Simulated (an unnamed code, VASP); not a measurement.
SiC2: VASP beside the unnamed code

Contents of INCAR:

```
PREC = Accurate
ENCUT = 1300
EDIFF = 1E-7
ISMEAR = 0
SIGMA = 0.1
LREAL = F
LASPH = T
NELM = 120
ALGO = Normal
ISIF = 3
LWAVE = F
LCHARG = F
GGA = PE
IBRION = 2
NSW = 100
EDIFFG = -0.01
GGA_COMPAT = F
NELMIN = 4
```

Contents of KPOINTS:

```
Automatic mesh
0
Gamma
  12 12 4
```

POSCAR

```
SiC2
1.0
    2.9360329653      0.0000000000      0.0000000000
   -1.4680164827      2.5426791343      0.0000000000
    0.0000000000      0.0000000000     13.4931789594
Si C
2 4
Direct
    0.6666666667      0.3333333333      0.8299276411
    0.6666666667      0.3333333333      0.1700723589
    0.3333333333      0.6666666667      0.8304185752
    0.3333333333      0.6666666667      0.1695814248
    0.3333333333      0.6666666667      0.5000000000
    0.6666666667      0.3333333333      0.5000000000
```

Input for the unnamed code:

```yaml
crystal:
  lattice:
    - [2.9360329653, 0.0, 0.0]
    - [-1.4680164827, 2.5426791343, 0.0]
    - [0.0, 0.0, 13.4931789594]
  atoms:
    - { symbol: Si, position: [0.6666666667, 0.3333333333, 0.8299276411] }
    - { symbol: Si, position: [0.6666666667, 0.3333333333, 0.1700723589] }
    - { symbol: C, position: [0.3333333333, 0.6666666667, 0.8304185752] }
    - { symbol: C, position: [0.3333333333, 0.6666666667, 0.1695814248] }
    - { symbol: C, position: [0.3333333333, 0.6666666667, 0.5] }
    - { symbol: C, position: [0.6666666667, 0.3333333333, 0.5] }
basis:
  ecutwfc: 420
kpoints:
  mp_grid: { grid: [12, 12, 4] }
hamiltonian:
  xc: pbe
scf:
  occupations: { method: gaussian, width: 0.1 }
output:
  forces: true
  stress: true
  eigenvalues: true
relax:
  adjacent_minimum: "off"
  f_tol: 0.01
  max_steps: 80
  cell: { stress_tol: 0.05 }
```

Alike in both runs: task relaxation of cell and atoms; functional PBE; k mesh 12 × 12 × 4; occupations gaussian, width 0.1 eV; no spin polarisation.

|  | VASP | unnamed code |
| --- | --- | --- |
| version | VASP 6.6.1 | unnamed code |
| potentials or method | VASP PAW PBE potentials, release 64 (Si, C_h) | scalar-relativistic, plane waves, PAW |
| plane-wave cutoff (eV) | 1300 | 420 |
| valence electrons in the cell | 24 | 24 |

|  | VASP | unnamed code | unnamed code less VASP |
| --- | --- | --- | --- |
| relaxed volume (Å³/atom) | 16.78 | 17.42 | +0.641 |
| relaxed length of the cell vector where the two differ most in proportion (Å) | 13.495 | 13.999 | +0.5040 |

Time and hardware:

- unnamed code: 275 s of wall time on 1 thread of an Intel Xeon at 2.5 GHz (Skylake/Cascade Lake), started by `dft run input.yaml --threads 1 --pin off --max-ram 2560MiB --backend cpu --events-out ev --progress --plain --runs-dir out`.

Each time is that of a single run on a shared host, so it is rough. The unnamed code's time covers its whole relaxation, of 11 steps. The unnamed code was a development build.
